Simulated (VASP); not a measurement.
# FeBS4 (I4_1/amd) in VASP: single point with r2SCAN

Aim: the single point of FeBS4 with r2SCAN.

All numbers are computed with VASP 6.6.1; they aren't measurements. Logs are shortened: lines on timing, memory, paths and dates and some standing lists are left out, and cuts for length are marked.

## Step 1: The cell of the first run

It takes space group I4_1/amd (No. 141, tetragonal). Conventional cell: a = 7.563 Å, b = 7.563 Å, c = 6.665 Å, α = 90.00°, β = 90.00°, γ = 90.00°. Fe (site symmetry -4m2) has 8 S at 2.48 to 2.55 Å and 2 B at 3.33 Å within 3.4 Å. Within 2.4 Å of B (site symmetry -4m2) lie 4 S at 1.79 Å. S (site symmetry m) has 1 B at 1.79 Å and 2 Fe at 2.48 to 2.55 Å within 2.6 Å.

## Step 2: Single point, r2SCAN

File POSCAR:

```
FeBS4
1.0
   -3.7815701400      3.7815701400      3.3324025200
    3.7815701400     -3.7815701400      3.3324025200
    3.7815701400      3.7815701400     -3.3324025200
Fe B S
2 2 8
Direct
    0.8750000000      0.1250000000      0.7500000000
    0.1250000000      0.8750000000      0.2500000000
    0.6250000000      0.3750000000      0.2500000000
    0.3750000000      0.6250000000      0.7500000000
    0.2706000000      0.1994000000      0.0712000000
    0.1994000000      0.6282000000      0.9288000000
    0.6282000000      0.1994000000      0.4288000000
    0.1994000000      0.2706000000      0.5712000000
    0.7294000000      0.8006000000      0.9288000000
    0.8006000000      0.7294000000      0.4288000000
    0.3718000000      0.8006000000      0.5712000000
    0.8006000000      0.3718000000      0.0712000000
```

File INCAR.step1:

```
PREC = Accurate ; ENCUT = 520
ISMEAR = 0 ; SIGMA = 0.0215
LREAL = False ; LASPH = True
NELM = 100 ; NBANDS = 47
GGA = PE ; ALGO = Normal
EDIFF = 1E-4 ; LWAVE = True
LCHARG = False
```

File INCAR.step2:

```
PREC = Accurate ; ENCUT = 520
EDIFF = 1E-6 ; ISMEAR = 0
SIGMA = 0.0215 ; LREAL = False
LASPH = True ; NELM = 100
ALGO = Normal ; ISIF = 2
LWAVE = False ; LCHARG = True
METAGGA = R2SCAN ; LMIXTAU = True
LELF = True ; LVHAR = True
NBANDS = 47 ; ISTART = 1
```

File KPOINTS:

```
Automatic mesh
0
Gamma
  5 5 5
```

Potentials or basis: VASP PAW PBE potentials, release 64 (Fe, B, S).

The run is started by

```console
cat potpaw_PBE.64/Fe/POTCAR potpaw_PBE.64/B/POTCAR potpaw_PBE.64/S/POTCAR > POTCAR
cp INCAR.step1 INCAR
mpirun -np 1 vasp_std > vasp.out
cp INCAR.step2 INCAR
mpirun -np 1 vasp_std > vasp.out
```

OUTCAR:

```text
PREC = Accurate
   ENCUT = 520
   EDIFF = 1E-6
   ISMEAR = 0
   LREAL = False
   LASPH = True
   NELM = 100
   ISIF = 2
   METAGGA = R2SCAN
   ISTART = 1

 ion  position               nearest neighbor table
   1  0.875  0.125  0.750-   7 2.48  12 2.48  10 2.48   5 2.48   6 2.55  11 2.55   9 2.55   8 2.55

   2  0.125  0.875  0.250-   6 2.48  11 2.48   9 2.48   8 2.48   7 2.55  12 2.55   5 2.55  10 2.55

   3  0.625  0.375  0.250-   5 1.79  10 1.79   7 1.79  12 1.79
   4  0.375  0.625  0.750-   8 1.79   9 1.79   6 1.79  11 1.79
   5  0.271  0.199  0.071-   3 1.79   1 2.48   2 2.55   7 2.70
   6  0.199  0.628  0.929-   4 1.79   2 2.48   1 2.55   8 2.70
   7  0.628  0.199  0.429-   3 1.79   1 2.48   2 2.55   5 2.70
   8  0.199  0.271  0.571-   4 1.79   2 2.48   1 2.55   6 2.70
   9  0.729  0.801  0.929-   4 1.79   2 2.48   1 2.55  11 2.70
  10  0.801  0.729  0.429-   3 1.79   1 2.48   2 2.55  12 2.70
  11  0.372  0.801  0.571-   4 1.79   2 2.48   1 2.55   9 2.70
  12  0.801  0.372  0.071-   3 1.79   1 2.48   2 2.55  10 2.70

  LATTYP: Found a body centered tetragonal cell.
 ALAT       =     7.5631402800
 C/A-ratio  =     0.8812219255

  Lattice vectors:

 A1 = (  -3.7815701400,   3.7815701400,   3.3324025200)
 A2 = (   3.7815701400,  -3.7815701400,   3.3324025200)
 A3 = (   3.7815701400,   3.7815701400,  -3.3324025200)

Analysis of symmetry for initial positions (statically):
=====================================================================
 Subroutine PRICEL returns:
 Original cell was already a primitive cell.

 Routine SETGRP: Setting up the symmetry group for a
 body centered tetragonal supercell.

 Subroutine GETGRP returns: Found 16 space group operations
 (whereof  4 operations were pure point group operations)
 out of a pool of 16 trial point group operations.

The static configuration has the point symmetry C_2h.
 The point group associated with its full space group is D_4h.

Analysis of symmetry for dynamics (positions and initial velocities):
=====================================================================
 Subroutine PRICEL returns:
 Original cell was already a primitive cell.

 Routine SETGRP: Setting up the symmetry group for a
 body centered tetragonal supercell.

 Subroutine GETGRP returns: Found 16 space group operations
 (whereof  4 operations were pure point group operations)
 out of a pool of 16 trial point group operations.

The dynamic configuration has the point symmetry C_2h.
 The point group associated with its full space group is D_4h.

 Subroutine INISYM returns: Found 16 space group operations
 (whereof  4 operations are pure point group operations),
 and found     1 'primitive' translations

----------------------------------------------------------------------------------------

                                     Primitive cell

  volume of cell :     190.6171

  direct lattice vectors                    reciprocal lattice vectors
    -3.781570140  3.781570140  3.332402520     0.000000000  0.132220211  0.150041898
     3.781570140 -3.781570140  3.332402520     0.132220211  0.000000000  0.150041898
     3.781570140  3.781570140 -3.332402520     0.132220211  0.132220211  0.000000000

  length of vectors
     6.301226230  6.301226230  6.301226230     0.199986888  0.199986888  0.186987615

  position of ions in fractional coordinates (direct lattice)
     0.875000000  0.125000000  0.750000000
     0.125000000  0.875000000  0.250000000
     0.625000000  0.375000000  0.250000000
     0.375000000  0.625000000  0.750000000
     0.270600000  0.199400000  0.071200000
     0.199400000  0.628200000  0.928800000
     0.628200000  0.199400000  0.428800000
     0.199400000  0.270600000  0.571200000
     0.729400000  0.800600000  0.928800000
     0.800600000  0.729400000  0.428800000
     0.371800000  0.800600000  0.571200000
     0.800600000  0.371800000  0.071200000

  ion indices of the primitive-cell ions
   primitive index   ion index
                 1           1
                 2           2
                 3           3
                 4           4
                 5           5
                 6           6
                 7           7
                 8           8
                 9           9
                10          10
                11          11
                12          12

----------------------------------------------------------------------------------------

 KPOINTS: Automatic mesh

Automatic generation of k-mesh.
 Grid dimensions read from file:
 generate k-points for:    5    5    5

 Generating k-lattice:

  Cartesian coordinates                     Fractional coordinates (reciprocal lattice)
     0.000000000  0.026444042  0.030008380     0.200000000  0.000000000  0.000000000
     0.026444042  0.000000000  0.030008380     0.000000000  0.200000000  0.000000000
     0.026444042  0.026444042  0.000000000     0.000000000  0.000000000  0.200000000

  Length of vectors
     0.039997378  0.039997378  0.037397523

  Shift w.r.t. Gamma in fractional coordinates (k-lattice)
     0.000000000  0.000000000  0.000000000

 Subroutine IBZKPT returns following result:
 ===========================================

 Found     18 irreducible k-points:

 Following reciprocal coordinates:
            Coordinates               Weight
  0.000000  0.000000  0.000000      1.000000
  0.200000 -0.000000  0.000000      8.000000
  0.400000  0.000000  0.000000      8.000000
  0.200000  0.200000  0.000000      8.000000
  0.400000  0.200000  0.000000     16.000000
 -0.400000  0.200000 -0.000000     16.000000
[... 10 lines left out ...]
 -0.400000  0.400000  0.400000      4.000000
 -0.400000 -0.400000  0.400000      2.000000
   k-points           NKPTS =     18   k-points in BZ     NKDIM =     18   number of bands    NBANDS=     47
   number of dos      NEDOS =    301   number of ions     NIONS =     12
   total plane-waves  NPLWV = 110592
   dimension x,y,z NGX =    48 NGY =   48 NGZ =   48
   dimension x,y,z NGXF=    96 NGYF=   96 NGZF=   96
   ions per type =               2   2   8
   NGX,Y,Z   is equivalent  to a cutoff of  12.66, 12.66, 12.66 a.u.
   NGXF,Y,Z  is equivalent  to a cutoff of  25.33, 25.33, 25.33 a.u.
 SYSTEM =  unknown system
   PREC   = accura    normal or accurate (medium, high low for compatibility)
   ISTART =      1    job   : 0-new  1-cont  2-samecut
   ICHARG =      0    charge: 1-file 2-atom 10-const
   ISPIN  =      1    spin polarized calculation?
   LNONCOLLINEAR =      F non collinear calculations
   LSORBIT =      F    spin-orbit coupling
   LASPH  =      T    aspherical Exc in radial PAW
   ENCUT  =  520.0 eV  38.22 Ry    6.18 a.u.  11.72 11.72 11.72*2*pi/ulx,y,z
   NELM   =    100;   NELMIN=  2; NELMDL=  0     # of ELM steps
   EDIFF  = 0.1E-05   stopping-criterion for ELM
   LREAL  =      F    real-space projection
   EDIFFG = 0.1E-04   stopping-criterion for IOM
   NSW    =      0    number of steps for IOM
   IBRION =     -1    ionic relax: 0-MD 1-quasi-New 2-CG
   NFREE  =      0    steps in history (QN), initial steepest desc. (CG)
   ISIF   =      2    stress and relaxation
   ISYM   =      2    0-nonsym 1-usesym 2-fastsym
   POTIM  = 0.5000    time-step for ionic-motion
   TEBEG  =    0.0;   TEEND  =   0.0 temperature during run
   PSTRESS=    0.0 pullay stress
   NELECT =      70.0000    total number of electrons
   NUPDOWN=      -1.0000    fix difference up-down
   EMIN   =  10.00;   EMAX   =-10.00  energy-range for DOS
   EFERMI =   0.00;   METHOD = LEGACY
   ISMEAR =     0;   SIGMA  =   0.02  broadening in eV -4-tet -1-fermi 0-gaus
   EFERMI_NEDOS =   21; number of points for ismear=-14 and -15
   IALGO  =     38    algorithm
   IMIX   =      4    mixing-type and parameters
     AMIX     =   0.40;   BMIX     =  1.00
     AMIX_MAG =   1.60;   BMIX_MAG =  1.00
  volume/ion in A,a.u.               =      15.88       107.20
  Fermi-wavevector in a.u.,A,eV,Ry     =   1.172340  2.215401 18.699590  1.374381
  Thomas-Fermi vector in A             =   2.308770
   LORBIT       =      0    0 simple, 1 ext, 2 COOP (PROOUT), +10 PAW based schemes
   METAGGA = R2SCAN    functional components
   LHFCALC =     F    Hartree Fock is set to
   AEXX    =    0.0000 exact exchange contribution
   IVDW    =     0    specifies the selected vdW correction
   LEPSILON=     F    determine dielectric tensor
   LRPA    =     F    only Hartree local field effects (RPA)
 non-spin polarized calculation
 Gauss-broadening in eV      SIGMA  =   0.02
  energy-cutoff  :      520.00
  volume of cell :      190.62
 maximum number of plane-waves:      5152
   NGX = 23   NGY = 23   NGZ = 23

 number of electron      70.0000017 magnetization

 Free energy of the ion-electron system (eV)
  ---------------------------------------------------
  ext. energy  EPLUGINS =         0.00000000
  ---------------------------------------------------
  free energy    TOTEN  =      -102.49867152 eV

  energy without entropy =     -102.49458956  energy(sigma->0) =     -102.49663054

 E-fermi :   4.9510     XC(G=0): -10.9579

 val. band max:        4.9402343595   @ k =  -0.4000  -0.4000   0.2000
 cond. band min:       4.9635413894   @ k =  -0.4000   0.4000   0.4000
 fundamental gap:      0.0233070298
 Fermi energy:         4.9510250592

 k-point     1 :       0.0000    0.0000    0.0000
  band No.  band energies     occupation
      1     -11.9122      2.00000
      2     -10.6752      2.00000
      3      -9.1332      2.00000
      4      -8.8279      2.00000
      5      -8.4333      2.00000
      6      -8.4333      2.00000
[... 39 lines left out ...]
     46      10.6931      0.00000
     47      11.4603      0.00000
[... 848 lines left out ...]
     46      10.7967      0.00000
     47      11.3710      0.00000

------------------------ aborting loop because EDIFF is reached ----------------------------------------

  FORCE on cell =-STRESS in cart. coord.  units (eV):
  Direction    XX          YY          ZZ          XY          YZ          ZX
  --------------------------------------------------------------------------------------
  -------------------------------------------------------------------------------------
  Total        2.2051263      2.2051263      5.9887463      0.0000000     -0.0000000      0.0000000
  in kB       18.5345602     18.5345602     50.3366993      0.0000000     -0.0000000      0.0000000
  external PRESSURE =      29.1352733 kB  Pullay stress =       0.0000000 kB

 VOLUME and BASIS-vectors are now :
 -----------------------------------------------------------------------------
  energy-cutoff  :      520.00
  volume of cell :      190.62
      direct lattice vectors                 reciprocal lattice vectors
    -3.781570140  3.781570140  3.332402520     0.000000000  0.132220211  0.150041898
     3.781570140 -3.781570140  3.332402520     0.132220211  0.000000000  0.150041898
     3.781570140  3.781570140 -3.332402520     0.132220211  0.132220211  0.000000000

 POSITION                                       TOTAL-FORCE (eV/Angst)
 -----------------------------------------------------------------------------------
      0.00000      5.67236      0.83310        -0.000000      0.000000      0.000000
      3.78157     -1.89079      2.49930        -0.000000      0.000000      0.000000
     -0.00000      1.89079      2.49930        -0.000000      0.000000      0.000000
      3.78157      1.89079      0.83310        -0.000000      0.000000      0.000000
     -0.00000      0.53850      1.32896        -0.000000     -1.251408     -2.696927
      5.13386      1.89079     -0.33724         1.251408      0.000000     -2.696927
     -0.00000      3.24307      1.32896        -0.000000      1.251408     -2.696927
      2.42928      1.89079     -0.33724        -1.251408      0.000000     -2.696927
      3.78157      3.24307      2.00344        -0.000000      1.251408      2.696927
      1.35229      1.89079      3.66964         1.251408      0.000000      2.696927
      3.78157      0.53850      2.00344        -0.000000     -1.251408      2.696927
     -1.35229      1.89079      3.66964        -1.251408      0.000000      2.696927
 -----------------------------------------------------------------------------------
    total drift:                                0.000000      0.000000      0.000000

  FREE ENERGIE OF THE ION-ELECTRON SYSTEM (eV)
  ---------------------------------------------------
  free  energy   TOTEN  =      -102.4986715235 eV

  energy  without entropy=     -102.4945895596  energy(sigma->0) =     -102.49663054
```

Run time: 9.9 min. Hardware: 1 thread of AMD EPYC 9R45 (Zen 5), shared host; peak memory 0.4 GiB.

Results:

| Property | Result |
| --- | --- |
| Free energy | -102.4987 eV |
| Pressure | 2.9 GPa |
| Largest force | 2.973 eV/Å |
| Band gap on the k mesh | zero (bands 35 and 36 overlap by 0.54 eV) |

Forces in eV/Å, atoms in the order of the input:
```
Fe   0.000  0.000  0.000
Fe   0.000  0.000  0.000
B    0.000  0.000  0.000
B    0.000  0.000  0.000
S    0.000 -1.251 -2.697
S    1.251  0.000 -2.697
S    0.000  1.251 -2.697
S   -1.251  0.000 -2.697
S    0.000  1.251  2.697
S    1.251  0.000  2.697
S    0.000 -1.251  2.697
S   -1.251  0.000  2.697
```

Caveat: the PAW data sets were made with another functional, which shifts forces and pressure a little; the run has no spin polarisation.
